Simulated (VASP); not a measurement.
A run of VASP 6.6.1 is set up as follows.

INCAR

```
SYSTEM = H4C17
PREC = Accurate
ENCUT = 520
EDIFF = 1E-6
ISMEAR = 0
SIGMA = 0.05
LREAL = .False.
LASPH = .True.
NELM = 200
ALGO = Normal
ISIF = 2
LWAVE = .False.
LCHARG = .False.
ISPIN = 2
MAGMOM = 0 0 0 0 0 0 0 0 0 0 0 0 0 0 0 0 0 0.07 0 0 0.08
LORBIT = 11
GGA = PE
NBANDS = 56
GGA_COMPAT = .False.
NELMDL = -8
```

File KPOINTS:

```
regular mesh
0
Gamma
  3 3 1
  0 0 0
```

File POSCAR:

```
H4C17
1.0
    5.0487420000      0.0000000000      0.0000000000
    2.5243710000      4.3723390000      0.0000000000
    0.0000000000      0.0000000000     15.6764260000
H C
4 17
Direct
    0.1666667848      0.1666666285      0.0637901139
    0.6666667848      0.1666666285      0.0637901139
    0.1666666285      0.6666667429      0.0637901139
    0.6666666285      0.6666667429      0.0637901139
    0.1666667848      0.1666666285      0.1339591052
    0.6666667848      0.1666666285      0.1339591052
    0.1666666285      0.6666667429      0.1339591052
    0.6666666285      0.6666667429      0.1339591052
   -0.1666666285      0.3333332571      0.1668292250
    0.3333333715      0.3333332571      0.1668292250
   -0.1666667848      0.8333333715      0.1668292250
    0.3333332152      0.8333333715      0.1668292250
   -0.1620051874      0.3380126747      0.2855104856
    0.3377203468      0.3336756368      0.2656153896
   -0.1663368367      0.8377321612      0.2656149431
    0.3419133261      0.8419221382      0.2631506059
    0.0176873641     -0.0189944101      0.3009405333
    0.5034673814      0.0034848625      0.2882140993
    0.0148929529      0.5149070097      0.3022938392
    0.4810010412      0.5176968209      0.3009387471
    0.1936201592      0.6936641921      0.3652516843
```

Potentials or basis: VASP PAW PBE potentials, release 64 (H, C).

The run is started by

```bash
$ cat potpaw_PBE.64/H/POTCAR potpaw_PBE.64/C/POTCAR > POTCAR
$ mpirun -np 1 vasp_std > vasp.out
```

(1) What does it give for the band gap on the k mesh?

(2) Estimate the net moment.

(3) Estimate the largest force.

Answers

(1) 0.24 eV.

(2) 0.00 μB per cell.

(3) 2.256 eV/Å.

Caveat: the k points lie up to 0.48 Å⁻¹ apart; there is no dipole correction, which matters where the two faces differ.

Timing: the PBE single point behind this (21 atoms in its input) needed 7.7 min on one MPI rank of virtual AMD Turin. The host was shared with other jobs.
